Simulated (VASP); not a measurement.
# FeRe6Pb2 in VASP: notebook, part 2 of 2

VASP 6.6.1. Earlier steps stand in the parts before.

### Step 3. Single point, PBE

File INCAR:

```
SYSTEM = FeRe6Pb2
PREC = Accurate ; ENCUT = 520
EDIFF = 1E-6 ; ISMEAR = -1
SIGMA = 0.1 ; LREAL = .FALSE.
LASPH = .TRUE. ; NELM = 100
ALGO = Normal ; ISIF = 2
LWAVE = .FALSE. ; LCHARG = .FALSE.
GGA = PE ; NBANDS = 49
```

File KPOINTS:

```
regular mesh
0
G
  3 3 5
  0 0 0
```

File POSCAR:

```
FeRe6Pb2
1.0
    7.1122460000      0.0000000000      0.0000000000
   -3.5561230000      6.1593900000      0.0000000000
    0.0000000000      0.0000000000      3.6588450000
Pb Re Fe
2 6 1
Direct
    0.3333000000      0.6667000000      0.0000000000
    0.6667000000      0.3333000000      0.0000000000
    0.2420000000      0.0000000000      0.0000000000
    0.7580000000      0.7580000000      0.0000000000
    0.0000000000      0.2420000000      0.0000000000
    0.5970000000      0.0000000000      0.5000000000
    0.4030000000      0.4030000000      0.5000000000
    0.0000000000      0.5970000000      0.5000000000
    0.0000000000      0.0000000000      0.5000000000
```

Potentials or basis: VASP PAW PBE potentials, release 64 (Pb_d, Re, Fe).

Run with:

```sh
cat potpaw_PBE.64/Pb_d/POTCAR potpaw_PBE.64/Re/POTCAR potpaw_PBE.64/Fe/POTCAR > POTCAR
mpirun -np 1 vasp_std > vasp.out
```

OUTCAR:

```text
SYSTEM = FeRe6Pb2
   PREC = Accurate
   ENCUT = 520
   EDIFF = 1E-6
   ISMEAR = -1
   LREAL = .FALSE.
   LASPH = .TRUE.
   NELM = 100
   ISIF = 2
   GGA = PE

 ion  position               nearest neighbor table
   1  0.333  0.667  0.000-   3 2.75   5 2.75   4 2.75   8 2.83   8 2.83   6 2.84   6 2.84   7 2.84
                             7 2.84   2 4.11   2 4.11   2 4.11
   2  0.667  0.333  0.000-   5 2.75   3 2.75   4 2.75   6 2.83   6 2.83   8 2.84   8 2.84   7 2.84
                             7 2.84   1 4.11   1 4.11   1 4.11
   3  0.242  0.000  0.000-   9 2.51   9 2.51   1 2.75   2 2.75   4 2.98   5 2.98   7 3.10   7 3.10
                             8 3.10   8 3.10   6 3.12   6 3.12
   4  0.758  0.758  0.000-   9 2.51   9 2.51   1 2.75   2 2.75   3 2.98   5 2.98   8 3.10   8 3.10
                             6 3.10   6 3.10   7 3.12   7 3.12
   5  0.000  0.242  0.000-   9 2.51   9 2.51   2 2.75   1 2.75   3 2.98   4 2.98   7 3.10   7 3.10
                             6 3.10   6 3.10   8 3.12   8 3.12
   6  0.597  0.000  0.500-   2 2.83   2 2.83   1 2.84   1 2.84   9 2.87   5 3.10   4 3.10   4 3.10
                             5 3.10   3 3.12   3 3.12
   7  0.403  0.403  0.500-   2 2.84   2 2.84   1 2.84   1 2.84   9 2.87   5 3.10   5 3.10   3 3.10
[... 205 lines left out ...]
      6      -9.5045      2.00000
[... 613 lines left out ...]
     48       9.0655      0.00000
     49       9.1881      0.00000

------------------------ aborting loop because EDIFF is reached ----------------------------------------

  FORCE on cell =-STRESS in cart. coord.  units (eV):
  Direction    XX          YY          ZZ          XY          YZ          ZX
  --------------------------------------------------------------------------------------
  -------------------------------------------------------------------------------------
  Total      -13.5789894    -13.5811332    -15.0226566     -0.0018403      0.0000000      0.0000000
  in kB     -135.7342809   -135.7557106   -150.1650405     -0.0183951      0.0000000      0.0000000
  external PRESSURE =    -140.5516774 kB  Pullay stress =       0.0000000 kB

 VOLUME and BASIS-vectors are now :
 -----------------------------------------------------------------------------
  energy-cutoff  :      520.00
  volume of cell :      160.28
      direct lattice vectors                 reciprocal lattice vectors
     7.112246000  0.000000000  0.000000000     0.140602561  0.081176870  0.000000000
    -3.556123000  6.159390000  0.000000000     0.000000000  0.162353740  0.000000000
     0.000000000  0.000000000  3.658845000     0.000000000  0.000000000  0.273310293

 POSITION                                       TOTAL-FORCE (eV/Angst)
 -----------------------------------------------------------------------------------
     -0.00036      4.10647      0.00000         0.005933     -0.003627      0.000000
      3.55648      2.05292      0.00000        -0.006108      0.003324      0.000000
      1.72116      0.00000      0.00000        -2.792313      0.002771      0.000000
      2.69554      4.66882      0.00000         1.394280      2.414966      0.000000
     -0.86058      1.49057      0.00000         1.398556     -2.416830      0.000000
      4.24601      0.00000      1.82942         2.581001     -0.001385      0.000000
      1.43312      2.48223      1.82942        -1.289633     -2.233711      0.000000
     -2.12301      3.67716      1.82942        -1.291700      2.234522      0.000000
      0.00000      0.00000      1.82942        -0.000017     -0.000029      0.000000
 -----------------------------------------------------------------------------------
    total drift:                               -0.000080     -0.000115      0.000000

  FREE ENERGIE OF THE ION-ELECTRON SYSTEM (eV)
  ---------------------------------------------------
  free  energy   TOTEN  =       -78.6579546721 eV

  energy  without entropy=      -78.2506375380  energy(sigma->0) =      -78.45429611
```

stdout:

```text
POSCAR found type information on POSCAR PbReFe
 POSCAR found :  3 types and       9 ions
 scaLAPACK will be used
 LDA part: xc-table for (Slater+PW92), standard interpolation
 POSCAR, INCAR and KPOINTS ok, starting setup
 FFT: planning ... GRIDC
 FFT: planning ... GRID_SOFT
 FFT: planning ... GRID
 WAVECAR not read
 entering main loop
```

Run time: 4.5 min. Hardware: 1 thread of Intel Xeon Platinum 8375C at 2.90GHz (Ice Lake), shared host; peak memory 0.32 GiB.

Results:

| Item | Value |
| --- | --- |
| Free energy | -78.6580 eV |
| Pressure | -14.1 GPa |
| Largest force | 2.792 eV/Å |
| Band gap on the k mesh | zero (bands 39 and 40 overlap by 0.28 eV) |

Forces on the atoms (eV/Å):
```
Pb   0.006 -0.004  0.000
Pb  -0.006  0.003  0.000
Re  -2.792  0.003  0.000
Re   1.394  2.415  0.000
Re   1.399 -2.417  0.000
Re   2.581 -0.001  0.000
Re  -1.290 -2.234  0.000
Re  -1.292  2.235  0.000
Fe   0.000  0.000  0.000
```

Caveat: the cell stands under tension; spin-orbit coupling is left out, which moves the levels of the heavy elements; the run has no spin polarisation; forces of over 1 eV/Å act on the atoms, so gaps and moduli don't describe the material at rest.

### Step 4. Single point, PBE

File INCAR:

```
SYSTEM = FeRe6Pb2
  PREC = Accurate
  ENCUT = 520
  EDIFF = 1E-7
  ISMEAR = -1
  SIGMA = 0.1
  LREAL = .FALSE.
  LASPH = .TRUE.
  NELM = 60
  ALGO = Normal
  ISIF = 2
  LWAVE = .FALSE.
  LCHARG = .TRUE.
  GGA = PE
  LELF = .TRUE.
  LVHAR = .TRUE.
  NBANDS = 49
  ISYM = 0
```

File KPOINTS:

```
Automatic mesh
0
G
  3 3 5
  0 0 0
```

POSCAR is that of step 3.

Run with:

```sh
cat potpaw_PBE.64/Pb_d/POTCAR potpaw_PBE.64/Re/POTCAR potpaw_PBE.64/Fe/POTCAR > POTCAR
mpirun -np 1 vasp_std > vasp.out
```

Run time: 10 min. Hardware: 1 thread of Intel Xeon Platinum 8375C at 2.90GHz (Ice Lake), shared host; peak memory 0.37 GiB.

It converged, with:

```yaml
Free_energy: -78.6580 eV
Pressure: -14.1 GPa
Largest_force: 2.792 eV/Å
Band_gap_on_the_k_mesh: zero (bands 39 and 40 overlap by 0.28 eV)
```

Forces on the atoms (eV/Å):
```
Pb   0.006 -0.003  0.000
Pb  -0.006  0.003  0.000
Re  -2.792  0.003  0.000
Re   1.394  2.415  0.000
Re   1.398 -2.417  0.000
Re   2.581 -0.002  0.000
Re  -1.289 -2.233  0.000
Re  -1.292  2.234  0.000
Fe   0.000  0.000  0.000
```

Stress tensor (GPa, compression positive):
```
-13.57   0.00   0.00
  0.00 -13.57   0.00
  0.00   0.00 -15.01
```

Levels at points of the mesh, in eV from the Fermi level:
```tsv
k point	band 35	band 36	band 37	band 38	band 39	band 40	band 41	band 42	band 43	band 44
(0.00, 0.00, 0.00)	-0.79	-0.79	-0.37	0.01	0.01	0.21	0.21	0.31	0.47	0.64
```

Caveat: the cell stands under tension; spin-orbit coupling is left out, which moves the levels of the heavy elements; the run has no spin polarisation; forces of over 1 eV/Å act on the atoms, so gaps and moduli don't describe the material at rest. Spin polarisation is off, so any magnetic state and its effect on volume and gap are missing.
